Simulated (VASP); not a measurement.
Wanted: the native input for a VASP 6.6.1 run.

| Property | Result |
| --- | --- |
| Task | single point |
| Functional | LDA |
| Potentials or basis | VASP PAW LDA potentials, release 64 (Ni) |
| Cutoff | 600 eV |
| k mesh | 14 × 14 × 5 |
| Occupations | fermi-dirac, width 0.1 eV |
| Spin | collinear spin, ferromagnetic start |
| Starting moments | [1.5, 1.5, 1.5] μB |
| Dipole correction | no |
| Further INCAR settings | ALGO = Normal; EDIFF = 1e-06; NBANDS = 26 |

The structure of Ni lies in POSCAR:

```
Ni
1.0
    0.0000000000      1.7619350000      1.7619350000
   -1.7619350000      1.7619350000      0.0000000000
   -3.5238700000     -3.5238700000      3.5238700000
Ni
3
Direct
    0.0000000000      0.0000000000      0.0000000000
    0.3333333333      0.3333333333      0.3333333333
    0.6666666667      0.6666666667      0.6666666667
```

The input as run:

INCAR

```
SYSTEM = Ni
PREC     = Accurate       ! precision mode
ENCUT    = 600            ! plane-wave cutoff, eV
EDIFF    = 1E-6           ! SCF threshold, eV
ISMEAR   = -1             ! smearing method
SIGMA    = 0.1            ! smearing width, eV
LREAL    = .FALSE.        ! projectors in reciprocal space
LASPH    = .TRUE.         ! aspherical terms in the spheres
NELM     = 200            ! most SCF steps
ALGO     = Normal         ! electronic algorithm
ISIF     = 2              ! what is computed and relaxed
LWAVE    = .FALSE.        ! write WAVECAR
LCHARG   = .FALSE.        ! write CHGCAR
ISPIN    = 2              ! spin polarisation
MAGMOM   = 1.5 1.5 1.5    ! initial moments
LORBIT   = 11             ! projections on sites
LMAXMIX  = 4              ! l up to which the mixer works
NBANDS   = 26             ! bands
GGA_COMPAT= .FALSE.
```

KPOINTS

```
regular mesh
0
G
  14 14 5
  0 0 0
```

Potentials or basis: VASP PAW LDA potentials, release 64 (Ni).

Command:

```sh
$ cat potpaw_LDA.64/Ni/POTCAR > POTCAR
$ mpirun -np 1 vasp_std > vasp.out
```

It gave:

* Pressure: -17.6 GPa
* Net moment: 1.68 μB per cell
* Site moments: Ni +0.57 μB
* Valence electrons inside the program's atomic spheres: Ni 9.31

Caveat: the cell stands under tension.

Run time: 6.1 min on 1 thread of Oxide Virtual Turin-like Processor (shared host), peak memory 0.22 GiB.
